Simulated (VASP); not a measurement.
Runs of VASP 6.6.1 on Na2S. The structure is that of space group P6_3/mmc (No. 194), or close to it. The cells are those of the table. 

```tsv
spin	cell	k mesh	gap on the mesh (eV)	pressure (GPa)
off	a = 4.439, b = 4.439, c = 5.784 Å, angles 90.0, 90.0, 120.0°, 6 atoms	4 × 4 × 2	(a)	10.6
off	a = 4.427, b = 4.427, c = 5.815 Å, angles 90.0, 90.0, 120.0°, 6 atoms	6 × 6 × 4	2.48	10.7
off	a = 4.439, b = 4.439, c = 5.784 Å, angles 90.0, 90.0, 120.0°, 6 atoms	6 × 6 × 4	2.46	10.6
collinear, zero start	a = 4.439, b = 4.439, c = 5.784 Å, angles 90.0, 90.0, 120.0°, 6 atoms	6 × 6 × 4	2.46	10.6
```

Alike in all rows: task single point; level PBE; potentials or basis VASP PAW PBE potentials, release 64 (Na_pv, S); cutoff (eV) 500; smearing gaussian 0.05 eV.

Q: Estimate the missing entries.

A: (a) 2.45.

Caveats: some runs use coarse meshes; the cell stands under pressure (at least some runs).

Run times: 4 timed runs behind this (PBE single point; inputs of 6 atoms) took 16 to 75 s of wall time each, on one MPI rank of Intel Xeon Platinum 8259CL (Skylake/Cascade Lake). Launch command: `mpirun -np 1 vasp_std > vasp.out`. The hosts were shared, so the times are rough.
